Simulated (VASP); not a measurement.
Write the native input for VASP 6.6.1 that does the following.

```
Task                   : single point
Functional             : PBEsol
Potentials or basis    : VASP PAW PBE potentials, release 64 (Au)
Cutoff                 : 520 eV
k mesh                 : 20 × 20 × 10
Occupations            : gaussian, width 0.15 eV
Spin                   : no spin polarisation
Dipole correction      : no
Further INCAR settings : ALGO = Fast; EDIFF = 1e-06; NBANDS = 18
```

The structure of Au lies in POSCAR:

```
Au
1.0
    1.4113099650     -2.5559330250      0.0000000000
    1.4113099650      2.5559330250      0.0000000000
    0.0000000000      0.0000000000      4.8931696100
Au
2
Direct
    0.7240149538      0.2759850462      0.2500000000
    0.3346720300      0.6653279700      0.7500000000
```

This cell differs from its parent crystal: atom 1 (Au) moved by (+0.000, -0.300) A along x and y.

These files were run (other wordings do the same):

INCAR

```
SYSTEM = Au
  ALGO = Fast
  EDIFF = 1E-6
  ENCUT = 520
  GGA = PS
  ISIF = 2
  ISMEAR = 0
  LASPH = .True.
  LCHARG = .True.
  LELF = .True.
  LREAL = .False.
  LVHAR = .True.
  LWAVE = .False.
  NBANDS = 18
  NELM = 80
  PREC = Accurate
  SIGMA = 0.15
```

KPOINTS

```
k-points
0
Gamma
  20 20 10
  0 0 0
```

Potentials or basis: VASP PAW PBE potentials, release 64 (Au).

Run with:

```console
$ cat potpaw_PBE.64/Au/POTCAR > POTCAR
$ mpirun -np 1 vasp_std > vasp.out
```

It gave:

```
Pressure               : -4.7 GPa
Largest force          : 0.038 eV/Å
Band gap on the k mesh : zero (bands 11 and 12 overlap by 6.21 eV)
```

Caveat: the cell differs from its parent crystal (atom 1 (Au) moved by (+0.000, -0.300) A along x and y); the cell stands under tension; the PAW data sets were made with another functional, which shifts forces and pressure a little; spin-orbit coupling is left out, which moves the levels of the heavy elements.

Wall time 3 min on 1 thread of Intel(R) Xeon(R) Platinum 8488C (Sapphire Rapids), with other jobs on the host, peak memory 0.44 GiB.
